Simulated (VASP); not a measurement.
# Mn in VASP: further runs, part 2 of 3

VASP 6.6.1. The steps go on from the part before.

**3. Single point, revPBE (10.01 Å³/atom)**

This run uses another cell than the first one, of 10.01 Å³/atom.

File INCAR:

```
SYSTEM = Mn
ALGO     = Normal         ! electronic algorithm
EDIFF    = 1E-6           ! SCF threshold, eV
ENCUT    = 520            ! plane-wave cutoff, eV
GGA      = RE             ! functional
ISIF     = 2              ! what is computed and relaxed
ISMEAR   = -1             ! smearing method
LASPH    = .True.         ! aspherical terms in the spheres
LCHARG   = .True.         ! write CHGCAR
LELF     = .True.         ! ELF
LREAL    = .False.        ! projectors in reciprocal space
LVHAR    = .True.       
LWAVE    = .False.        ! write WAVECAR
NBANDS   = 20             ! bands
NELM     = 100            ! most SCF steps
PREC     = Accurate       ! precision mode
SIGMA    = 0.1            ! smearing width, eV
```

File KPOINTS:

```
k-points
0
Gamma
  16 16 9
  0 0 0
```

File POSCAR:

```
Mn
1.0
   -1.3410826227      1.6315308462      1.1962202983
    1.6315308462     -1.3410826227      1.1962202983
    2.7337881028      2.7337881028     -0.6642638450
Mn
2
Direct
    0.0416895037      0.9583104963      0.0000000000
    0.7083104963      0.2916895037      0.5000000000
```

Potentials or basis: VASP PAW PBE potentials, release 64 (Mn_pv).

Started as:

```
$ cat potpaw_PBE.64/Mn_pv/POTCAR > POTCAR
$ mpirun -np 1 vasp_std > vasp.out
```

OUTCAR:

```text
SYSTEM = Mn
   EDIFF = 1E-6
   ENCUT = 520
   GGA = RE
   ISIF = 2
   ISMEAR = -1
   LASPH = .True.
   LREAL = .False.
   NELM = 100
   PREC = Accurate

 ion  position               nearest neighbor table
   1  0.042  0.958  0.000-   2 2.41   2 2.41   2 2.41   2 2.41   2 2.41   2 2.41
   2  0.708  0.292  0.500-   1 2.41   1 2.41   1 2.41   1 2.41   1 2.41   1 2.41

  LATTYP: Found a base centered monoclinic cell.
 ALAT       =     2.4274456429
 B/A-ratio  =     1.7318246840
 C/A-ratio  =     1.6160239824
 COS(beta)  =    -0.0001222373

  Lattice vectors:

 A1 = (  -1.3410826227,   1.6315308462,   1.1962202983)
 A2 = (   1.6315308462,  -1.3410826227,   1.1962202983)
 A3 = (   2.7337881028,   2.7337881028,  -0.6642638450)

Analysis of symmetry for initial positions (statically):
=====================================================================
 Subroutine PRICEL returns:
 Original cell was already a primitive cell.

 Routine SETGRP: Setting up the symmetry group for a
 base centered monoclinic supercell.

 Subroutine GETGRP returns: Found  4 space group operations
 (whereof  2 operations were pure point group operations)
 out of a pool of  4 trial point group operations.

The static configuration has the point symmetry C_2 .
 The point group associated with its full space group is C_2h.

Analysis of symmetry for dynamics (positions and initial velocities):
=====================================================================
 Subroutine PRICEL returns:
 Original cell was already a primitive cell.

 Routine SETGRP: Setting up the symmetry group for a
 base centered monoclinic supercell.

 Subroutine GETGRP returns: Found  4 space group operations
 (whereof  2 operations were pure point group operations)
 out of a pool of  4 trial point group operations.

The dynamic configuration has the point symmetry C_2 .
 The point group associated with its full space group is C_2h.

[... 112 lines left out ...]
   EFERMI =   0.00;   METHOD = LEGACY
   ISMEAR =    -1;   SIGMA  =   0.10  broadening in eV -4-tet -1-fermi 0-gaus
   EFERMI_NEDOS =   21; number of points for ismear=-14 and -15
   IALGO  =     38    algorithm
   IMIX   =      4    mixing-type and parameters
     AMIX     =   0.40;   BMIX     =  1.00
     AMIX_MAG =   1.60;   BMIX_MAG =  1.00
  volume/ion in A,a.u.               =      10.01        67.54
  Fermi-wavevector in a.u.,A,eV,Ry     =   1.786251  3.375525 43.412017  3.190693
  Thomas-Fermi vector in A             =   2.849871
   LORBIT       =      0    0 simple, 1 ext, 2 COOP (PROOUT), +10 PAW based schemes
   GGA     = RE    functional components
   LHFCALC =     F    Hartree Fock is set to
   AEXX    =    0.0000 exact exchange contribution
   IVDW    =     0    specifies the selected vdW correction
   LEPSILON=     F    determine dielectric tensor
   LRPA    =     F    only Hartree local field effects (RPA)
 non-spin polarized calculation
  energy-cutoff  :      520.00
  volume of cell :       20.02
 maximum number of plane-waves:       557
   NGX =  9   NGY =  9   NGZ = 15

 number of electron      25.9999980 magnetization

 Free energy of the ion-electron system (eV)
  ---------------------------------------------------
  ext. energy  EPLUGINS =         0.00000000
  ---------------------------------------------------
  free energy    TOTEN  =       -16.93509862 eV

  energy without entropy =      -16.84973370  energy(sigma->0) =      -16.89241616

 E-fermi :  11.4965     XC(G=0): -14.3667

 val. band max:       11.4890712869   @ k =  -0.1250   0.0000   0.1111
 cond. band min:      11.5021150590   @ k =  -0.1875   0.2500   0.3333
 fundamental gap:      0.0130437720
 Fermi energy:        11.4964618068

 k-point     1 :       0.0000    0.0000    0.0000
  band No.  band energies     occupation
      1     -36.9530      2.00000
      2     -36.1270      2.00000
      3     -36.1268      2.00000
      4     -35.9971      2.00000
      5     -35.9970      2.00000
      6     -35.9782      2.00000
[... 541 lines left out ...]
     19      21.6454      0.00000
     20      32.5154      0.00000

 [... further k-points ...]

------------------------ aborting loop because EDIFF is reached ----------------------------------------

  FORCE on cell =-STRESS in cart. coord.  units (eV):
  Direction    XX          YY          ZZ          XY          YZ          ZX
  --------------------------------------------------------------------------------------
  -------------------------------------------------------------------------------------
  Total        3.3480369      3.3480369      3.3409324      0.0020547      0.0003863      0.0003863
  in kB      267.9973815    267.9973815    267.4286891      0.1644726      0.0309239      0.0309252
  external PRESSURE =     267.8078174 kB  Pullay stress =       0.0000000 kB

 VOLUME and BASIS-vectors are now :
 -----------------------------------------------------------------------------
  energy-cutoff  :      520.00
  volume of cell :       20.02
      direct lattice vectors                 reciprocal lattice vectors
    -1.341082623  1.631530846  1.196220298    -0.118875829  0.217528486  0.406006533
     1.631530846 -1.341082623  1.196220298     0.217528486 -0.118875829  0.406006533
     2.733788103  2.733788103 -0.664263845     0.177655779  0.177655779 -0.043135705

 POSITION                                       TOTAL-FORCE (eV/Angst)
 -----------------------------------------------------------------------------------
      1.50760     -1.21716      1.19622         0.000030     -0.000030     -0.000000
      0.89289      2.13134      0.86409        -0.000030      0.000030      0.000000
 -----------------------------------------------------------------------------------
    total drift:                                0.000000      0.000000      0.000000

  FREE ENERGIE OF THE ION-ELECTRON SYSTEM (eV)
  ---------------------------------------------------
  free  energy   TOTEN  =       -16.9350986213 eV

  energy  without entropy=      -16.8497336970  energy(sigma->0) =      -16.89241616
```

stdout:

```text
POSCAR found type information on POSCAR Mn
 POSCAR found :  1 types and       2 ions
 scaLAPACK will be used
 -----------------------------------------------------------------------------
|                                                                             |
|                                                                             |
|     You enforced a specific xc type in the INCAR file but a different       |
|     I HOPE YOU KNOW WHAT YOU ARE DOING!                                     |
|                                                                             |
 -----------------------------------------------------------------------------

 LDA part: xc-table for (Slater+PW92), standard interpolation
 POSCAR, INCAR and KPOINTS ok, starting setup
 FFT: planning ... GRIDC
 FFT: planning ... GRID_SOFT
 FFT: planning ... GRID
 WAVECAR not read
 entering main loop
```

Run time: 4.6 min. Hardware: 1 thread of Intel Xeon 8259CL, shared host; peak memory 0.29 GiB.

Results:

| Quantity | Value |
| --- | --- |
| Free energy | -16.9351 eV |
| Pressure | 26.8 GPa |
| Band gap on the k mesh | zero (bands 13 and 14 overlap by 2.16 eV) |

Levels at points of the mesh, in eV from the Fermi level:
```
           k point  band 9  band 10  band 11  band 12  band 13  band 14  band 15  band 16  band 17  band 18
(0.00, 0.00, 0.00)   -1.06    -1.06    -1.06    -0.53    -0.53     0.04     0.04     0.86     1.77     1.77
(0.50, 0.00, 0.00)   -4.06    -1.41    -1.30    -1.01    -0.45     1.99     2.17     2.24     3.93     6.21
(0.50, 0.50, 0.00)   -4.06    -1.40    -1.30    -1.01    -0.45     1.99     2.17     2.24     3.93     6.21
```

Caveat: the cell stands under pressure; the PAW data sets were made with another functional, which shifts forces and pressure a little; the run has no spin polarisation.

(Continued in part 3 of 3.)
